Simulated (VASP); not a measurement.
Write the native input for VASP 6.6.1 that does the following.

```
Task                   : single point
Functional             : PBEsol
Dispersion             : D3(BJ)
Potentials or basis    : VASP PAW PBE potentials, release 64 (S, Mo_sv, Se)
Cutoff                 : 400 eV
k mesh                 : 12 × 12 × 1
Occupations            : gaussian, width 0.04 eV
Spin                   : no spin polarisation
Dipole correction      : yes
Further INCAR settings : ALGO = Normal; EDIFF = 1e-06; NBANDS = 20; NELMDL = -8
```

The structure of MoSeS lies in POSCAR:

```
MoSeS
1.0
    3.2080241458      0.0000000000      0.0000000000
   -1.6040120729      2.7782304062      0.0000000000
    0.0000000000      0.0000000000     24.7600000000
S Mo Se
1 1 1
Direct
    0.0000000000      0.0000000000      0.5596152190
    0.3333333333      0.6666666667      0.6207687567
    0.0000000000      0.0000000000      0.6891099329
```

One way to write it, as run:

INCAR

```
SYSTEM = MoSeS
  PREC = Accurate
  ENCUT = 400
  EDIFF = 1E-6
  ISMEAR = 0
  SIGMA = 0.04
  LREAL = .FALSE.
  LASPH = .TRUE.
  NELM = 120
  ALGO = Normal
  ISIF = 2
  LWAVE = .FALSE.
  LCHARG = .TRUE.
  LDIPOL = .TRUE.
  IDIPOL = 3
  DIPOL = 0.5 0.5 0.623
  GGA = PS
  IVDW = 12
  LELF = .TRUE.
  LVHAR = .TRUE.
  LVACPOTAV = .TRUE.
  NBANDS = 20
  GGA_COMPAT = .FALSE.
  NELMDL = -8
```

KPOINTS

```
Automatic mesh
0
G
  12 12 1
  0 0 0
```

Potentials or basis: VASP PAW PBE potentials, release 64 (S, Mo_sv, Se).

Command:

```bash
$ cat potpaw_PBE.64/S/POTCAR potpaw_PBE.64/Mo_sv/POTCAR potpaw_PBE.64/Se/POTCAR > POTCAR
$ mpirun -np 1 vasp_std > vasp.out
```

It gave:

```yaml
Largest_force: 0.105 eV/Å
Band_gap_on_the_k_mesh: 1.68 eV
Dispersion_energy_per_atom: -0.265 eV
```

Caveat: the PAW data sets were made with another functional, which shifts forces and pressure a little.

Run time: 74 s on 1 thread of Intel(R) Xeon(R) Processor (Emerald Rapids) (shared host), peak memory 0.31 GiB.
